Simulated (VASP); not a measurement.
Here is a VASP 6.6.1 calculation.

Contents of POSCAR:

```
SiC
1.0
    3.1230000000      0.0000000000      0.0000000000
   -1.5615000000      2.7045973360      0.0000000000
    0.0000000000      0.0000000000     28.0000000000
C Si
1 1
Direct
    0.3333333333      0.6666666667      0.5178571429
    0.6666666667      0.3333333333      0.4821428571
```

Contents of INCAR.step1:

```
SYSTEM = SiC
ALGO = Normal
DIPOL = 0.5 0.5 0.500
EDIFF = 1E-5
ENCUT = 580
GGA = PE
GGA_COMPAT = .FALSE.
IDIPOL = 3
ISMEAR = 0
LASPH = .TRUE.
LCHARG = .FALSE.
LDIPOL = .TRUE.
LREAL = .FALSE.
LWAVE = .TRUE.
NBANDS = 11
NELM = 120
NELMDL = -8
PREC = Accurate
SIGMA = 0.02
```

INCAR.step2

```
SYSTEM = SiC
ALGO = Normal
DIPOL = 0.5 0.5 0.500
EDIFF = 1E-6
ENCUT = 580
GGA_COMPAT = .FALSE.
IDIPOL = 3
ISIF = 2
ISMEAR = 0
ISTART = 1
LASPH = .TRUE.
LCHARG = .TRUE.
LDIPOL = .TRUE.
LELF = .TRUE.
LMIXTAU = .TRUE.
LREAL = .FALSE.
LVACPOTAV = .TRUE.
LVHAR = .TRUE.
LWAVE = .FALSE.
METAGGA = R2SCAN
NBANDS = 11
NELM = 120
PREC = Accurate
SIGMA = 0.02
```

KPOINTS

```
k-points
0
G
  9 9 1
  0 0 0
```

Potentials or basis: VASP PAW PBE potentials, release 64 (C, Si).

Launch:

```console
$ cat potpaw_PBE.64/C/POTCAR potpaw_PBE.64/Si/POTCAR > POTCAR
$ cp INCAR.step1 INCAR
$ mpirun -np 1 vasp_std > vasp.out
$ cp INCAR.step2 INCAR
$ mpirun -np 1 vasp_std > vasp.out
```

Problem. Predict the band gap on the k mesh.

Solution. Zero (bands 4 and 5 overlap by 0.60 eV).

Problem. Estimate the largest force.

Solution. 6.070 eV/Å.

Forces in eV/Å, atoms in the order of the input:
```
C    0.000  0.000 -6.070
Si   0.000  0.000  6.070
```

Caveat: the PAW data sets were made with another functional, which shifts forces and pressure a little.

Timing: the r2SCAN single point behind this (2 atoms in its input) needed 3.1 min on one MPI rank of Intel Xeon 6975P-C (Granite Rapids). The host was shared with other jobs, which can slow a run.
